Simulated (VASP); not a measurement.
# LaH in VASP: a series of runs

The runs below take LaH through relaxation of cell and atoms, single point, with PBE.

Program: VASP 6.6.1. These are calculated values, not measurements. Logs are shortened: lines on timing, memory, paths and dates and some standing lists are left out, and cuts for length are marked.

### Step 1. The cell of the first run

It takes space group Fm-3m (No. 225, cubic). The conventional cell has a = 5.383 Å, b = 5.383 Å, c = 5.383 Å, α = 90.00°, β = 90.00°, γ = 90.00°. Within 3.5 Å of La (site symmetry m-3m) lie 6 H at 2.69 Å. Within 3.5 Å of H (site symmetry m-3m) lie 6 La at 2.69 Å.

### Step 2. Relaxation of cell and atoms, PBE

Contents of INCAR:

```
SYSTEM = LaH
PREC = Accurate
ENCUT = 500
EDIFF = 1E-7
ISMEAR = 0
SIGMA = 0.2
LREAL = .False.
LASPH = .True.
NELM = 200
ALGO = Normal
ISIF = 3
LWAVE = .False.
LCHARG = .False.
GGA = PE
IBRION = 2
NSW = 36
EDIFFG = -0.08
GGA_COMPAT = .False.
NELMIN = 4
LMAXMIX = 6
```

Contents of KPOINTS:

```
Automatic mesh
0
Gamma
  6 6 6
  0 0 0
```

Contents of POSCAR:

```
LaH
1.0
    0.0000000000      2.6917353800      2.6917353800
    2.6917353800      0.0000000000      2.6917353800
    2.6917353800      2.6917353800      0.0000000000
La H
1 1
Direct
    0.5000000000      0.5000000000      0.5000000000
    0.0000000000      0.0000000000      0.0000000000
```

Potentials or basis: VASP PAW PBE potentials, release 64 (La, H).

On the command line:

```sh
$ cat potpaw_PBE.64/La/POTCAR potpaw_PBE.64/H/POTCAR > POTCAR
$ mpirun -np 1 vasp_std > vasp.out
```

OUTCAR:

```text
SYSTEM = LaH
   PREC = Accurate
   ENCUT = 500
   EDIFF = 1E-7
   ISMEAR = 0
   LREAL = .False.
   LASPH = .True.
   NELM = 200
   ISIF = 3
   GGA = PE
   IBRION = 2
   NSW = 36
   EDIFFG = -0.08
   NELMIN = 4

 ion  position               nearest neighbor table
   1  0.500  0.500  0.500-
   2  0.000  0.000  0.000-

  LATTYP: Found a face centered cubic cell.
 ALAT       =     5.3834707600

  Lattice vectors:

 A1 = (   0.0000000000,   2.6917353800,   2.6917353800)
 A2 = (   2.6917353800,   0.0000000000,   2.6917353800)
 A3 = (   2.6917353800,   2.6917353800,   0.0000000000)

Analysis of symmetry for initial positions (statically):
=====================================================================
 Subroutine PRICEL returns:
 Original cell was already a primitive cell.

 Routine SETGRP: Setting up the symmetry group for a
 face centered cubic supercell.

 Subroutine GETGRP returns: Found 48 space group operations
[... 9 lines left out ...]

 Routine SETGRP: Setting up the symmetry group for a
 face centered cubic supercell.

 Subroutine GETGRP returns: Found 48 space group operations
[... 11 lines left out ...]
                                     Primitive cell

  volume of cell :      39.0056

  direct lattice vectors                    reciprocal lattice vectors
     0.000000000  2.691735380  2.691735380    -0.185753772  0.185753772  0.185753772
     2.691735380  0.000000000  2.691735380     0.185753772 -0.185753772  0.185753772
     2.691735380  2.691735380  0.000000000     0.185753772  0.185753772 -0.185753772

  length of vectors
     3.806688681  3.806688681  3.806688681     0.321734971  0.321734971  0.321734971

  position of ions in fractional coordinates (direct lattice)
     0.500000000  0.500000000  0.500000000
     0.000000000  0.000000000  0.000000000

  ion indices of the primitive-cell ions
   primitive index   ion index
                 1           1
                 2           2

----------------------------------------------------------------------------------------

 KPOINTS: Automatic mesh

Automatic generation of k-mesh.
 Grid dimensions read from file:
 generate k-points for:    6    6    6

 Generating k-lattice:

  Cartesian coordinates                     Fractional coordinates (reciprocal lattice)
    -0.030958962  0.030958962  0.030958962     0.166666667  0.000000000  0.000000000
     0.030958962 -0.030958962  0.030958962     0.000000000  0.166666667  0.000000000
     0.030958962  0.030958962 -0.030958962     0.000000000  0.000000000  0.166666667

  Length of vectors
     0.053622495  0.053622495  0.053622495

  Shift w.r.t. Gamma in fractional coordinates (k-lattice)
     0.000000000  0.000000000  0.000000000

 Subroutine IBZKPT returns following result:
 ===========================================

 Found     16 irreducible k-points:

 Following reciprocal coordinates:
            Coordinates               Weight
  0.000000  0.000000  0.000000      1.000000
  0.166667  0.000000  0.000000      8.000000
  0.333333  0.000000  0.000000      8.000000
  0.500000  0.000000  0.000000      4.000000
  0.166667  0.166667  0.000000      6.000000
  0.333333  0.166667  0.000000     24.000000
[... 8 lines left out ...]
 -0.333333  0.333333  0.166667     24.000000
 -0.333333  0.500000  0.166667     12.000000
[... 17 lines left out ...]
   NELM   =    200;   NELMIN=  4; NELMDL= -5     # of ELM steps
   EDIFF  = 0.1E-06   stopping-criterion for ELM
   LREAL  =      F    real-space projection
   EDIFFG = -.8E-01   stopping-criterion for IOM
   NSW    =     36    number of steps for IOM
   IBRION =      2    ionic relax: 0-MD 1-quasi-New 2-CG
   NFREE  =      1    steps in history (QN), initial steepest desc. (CG)
   ISIF   =      3    stress and relaxation
   ISYM   =      2    0-nonsym 1-usesym 2-fastsym
   POTIM  = 0.5000    time-step for ionic-motion
   TEBEG  =    0.0;   TEEND  =   0.0 temperature during run
   PSTRESS=    0.0 pullay stress
   NELECT =      12.0000    total number of electrons
   NUPDOWN=      -1.0000    fix difference up-down
   EMIN   =  10.00;   EMAX   =-10.00  energy-range for DOS
   EFERMI =   0.00;   METHOD = LEGACY
   ISMEAR =     0;   SIGMA  =   0.20  broadening in eV -4-tet -1-fermi 0-gaus
   EFERMI_NEDOS =   21; number of points for ismear=-14 and -15
   IALGO  =     38    algorithm
   IMIX   =      4    mixing-type and parameters
     AMIX     =   0.40;   BMIX     =  1.00
     AMIX_MAG =   1.60;   BMIX_MAG =  1.00
  volume/ion in A,a.u.               =      19.50       131.61
  Fermi-wavevector in a.u.,A,eV,Ry     =   1.105163  2.088455 16.617946  1.221385
  Thomas-Fermi vector in A             =   2.241646
   LORBIT       =      0    0 simple, 1 ext, 2 COOP (PROOUT), +10 PAW based schemes
   GGA     = PE    functional components
   LHFCALC =     F    Hartree Fock is set to
   AEXX    =    0.0000 exact exchange contribution
   IVDW    =     0    specifies the selected vdW correction
   LEPSILON=     F    determine dielectric tensor
   LRPA    =     F    only Hartree local field effects (RPA)
 conjugate gradient relaxation of ions
 non-spin polarized calculation
 Gauss-broadening in eV      SIGMA  =   0.20
  energy-cutoff  :      500.00
  volume of cell :       39.01
 maximum number of plane-waves:      1002
   NGX = 13   NGY = 13   NGZ = 13

--------------------------------------- Ionic step        1  -------------------------------------------

 number of electron      12.0000002 magnetization

 Free energy of the ion-electron system (eV)
  ---------------------------------------------------
  ext. energy  EPLUGINS =         0.00000000
  ---------------------------------------------------
  free energy    TOTEN  =        -9.10289649 eV

  energy without entropy =       -9.07288542  energy(sigma->0) =       -9.08789095

------------------------ aborting loop because EDIFF is reached ----------------------------------------

  FORCE on cell =-STRESS in cart. coord.  units (eV):
  Direction    XX          YY          ZZ          XY          YZ          ZX
  --------------------------------------------------------------------------------------
  -------------------------------------------------------------------------------------
  Total       -0.6819264     -0.6819264     -0.6819264      0.0000000      0.0000000     -0.0000000
  in kB      -28.0105099    -28.0105099    -28.0105099      0.0000000      0.0000000     -0.0000000
  external PRESSURE =     -28.0105099 kB  Pullay stress =       0.0000000 kB

 VOLUME and BASIS-vectors are now :
 -----------------------------------------------------------------------------
  energy-cutoff  :      500.00
  volume of cell :       39.01
      direct lattice vectors                 reciprocal lattice vectors
     0.000000000  2.691735380  2.691735380    -0.185753772  0.185753772  0.185753772
     2.691735380  0.000000000  2.691735380     0.185753772 -0.185753772  0.185753772
     2.691735380  2.691735380  0.000000000     0.185753772  0.185753772 -0.185753772

 POSITION                                       TOTAL-FORCE (eV/Angst)
 -----------------------------------------------------------------------------------
      2.69174      2.69174      2.69174        -0.000000     -0.000000      0.000000
      0.00000      0.00000      0.00000         0.000000      0.000000     -0.000000
 -----------------------------------------------------------------------------------
    total drift:                                0.000000      0.000000      0.000000

  FREE ENERGIE OF THE ION-ELECTRON SYSTEM (eV)
  ---------------------------------------------------
  free  energy   TOTEN  =        -9.1028964894 eV

  energy  without entropy=       -9.0728854204  energy(sigma->0) =       -9.08789095

--------------------------------------- Ionic step        2  -------------------------------------------

 number of electron      11.9999999 magnetization

 Free energy of the ion-electron system (eV)
  ---------------------------------------------------
  ext. energy  EPLUGINS =         0.00000000
  ---------------------------------------------------
  free energy    TOTEN  =        -9.12390881 eV

  energy without entropy =       -9.09403485  energy(sigma->0) =       -9.10897183

 E-fermi :   8.4027     XC(G=0):  -9.9746

 val. band max:        8.3815713948   @ k =   0.1667   0.1667   0.0000
 cond. band min:       8.4255045718   @ k =   0.5000   0.3333   0.1667
 fundamental gap:      0.0439331771
 Fermi energy:         8.4026984137

 k-point     1 :       0.0000    0.0000    0.0000
  band No.  band energies     occupation
      1     -24.5356      2.00000
      2      -7.5269      2.00000
      3      -7.5269      2.00000
      4      -7.5269      2.00000
      5       2.3446      2.00000
      6       9.6667      0.00000
      7       9.7024      0.00000
      8       9.7024      0.00000
      9       9.7024      0.00000
     10      10.0788      0.00000
[... 183 lines left out ...]
 k-point    16 :      -0.3333    0.5000    0.1667
  band No.  band energies     occupation
      1     -24.2635      2.00000
      2      -8.6612      2.00000
      3      -8.2551      2.00000
      4      -8.0879      2.00000
      5       3.3228      2.00000
      6       7.6853      2.00000
      7       9.6165      0.00000
      8       9.7215      0.00000
      9      10.2742      0.00000
     10      10.2928      0.00000

------------------------ aborting loop because EDIFF is reached ----------------------------------------

  FORCE on cell =-STRESS in cart. coord.  units (eV):
  Direction    XX          YY          ZZ          XY          YZ          ZX
  --------------------------------------------------------------------------------------
  -------------------------------------------------------------------------------------
  Total       -0.1574961     -0.1574961     -0.1574961      0.0000000     -0.0000000      0.0000000
  in kB       -6.7992754     -6.7992754     -6.7992754      0.0000000     -0.0000000      0.0000000
  external PRESSURE =      -6.7992754 kB  Pullay stress =       0.0000000 kB

 VOLUME and BASIS-vectors are now :
 -----------------------------------------------------------------------------
  energy-cutoff  :      500.00
  volume of cell :       37.11
      direct lattice vectors                 reciprocal lattice vectors
     0.000000000  2.647459105  2.647459105    -0.188860330  0.188860330  0.188860330
     2.647459105  0.000000000  2.647459105     0.188860330 -0.188860330  0.188860330
     2.647459105  2.647459105 -0.000000000     0.188860330  0.188860330 -0.188860330

 POSITION                                       TOTAL-FORCE (eV/Angst)
 -----------------------------------------------------------------------------------
      2.64746      2.64746      2.64746        -0.000000      0.000000      0.000000
      0.00000      2.64746      2.64746         0.000000     -0.000000     -0.000000
 -----------------------------------------------------------------------------------
    total drift:                                0.000000      0.000000      0.000000

  FREE ENERGIE OF THE ION-ELECTRON SYSTEM (eV)
  ---------------------------------------------------
  free  energy   TOTEN  =        -9.1239088118 eV

  energy  without entropy=       -9.0940348514  energy(sigma->0) =       -9.10897183

 reached required accuracy - stopping structural energy minimisation
```

Wall time 10 s (1 thread of Intel Xeon 6975P-C (Granite Rapids), shared host); peak memory 0.17 GiB.

Results:

| Quantity | Value |
| --- | --- |
| Free energy | -9.1239 eV |
| Relaxed volume | 18.56 Å³/atom |
| Relaxed cell | a = 3.744 Å, b = 3.744 Å, c = 3.744 Å, α = 60.00°, β = 60.00°, γ = 60.00° |
| Space group after relaxing (to 0.05 Å) | Fm-3m (No. 225) |
| Energy gained by relaxing | 10.5 meV/atom |
| Ionic steps | 2 |
| Pressure after relaxing | -0.7 GPa |
| Band gap on the k mesh | zero (band 6 reaches 9.67 eV, above the bottom of band 7 at 8.43 eV) |

Step by step:
| step | energy change (eV) | largest force (eV/Å) | pressure (GPa) | volume (Å³) |
| --- | --- | --- | --- | --- |
| 1 | 0.0000 | 0.0000 | -2.80 | 39.01 |
| 2 | -0.0210 | 0.0000 | -0.68 | 37.11 |

Final structure:
```xyz
2
Lattice="0.0000 2.6475 2.6475 2.6475 0.0000 2.6475 2.6475 2.6475 0.0000" Properties=species:S:1:pos:R:3 pbc="T T T"
La    2.6475    2.6475    2.6475
H     0.0000    2.6475    2.6475
```

Levels at points of the mesh, in eV from the Fermi level:
```
           k point  band 3  band 4  band 5  band 6  band 7  band 8  band 9  band 10
(0.00, 0.00, 0.00)  -15.93  -15.93   -6.06    1.26    1.30    1.30    1.30     1.68
(0.50, 0.00, 0.00)  -16.11  -16.11   -3.22   -2.07    0.82    0.82    1.56     1.80
(0.50, 0.50, 0.00)  -16.44  -16.44   -5.67   -1.58    1.82    1.82    1.83     1.88
```

Caveat: spin-orbit coupling is left out, which moves the levels of the heavy elements.

(Continued in part 2 of 2.)
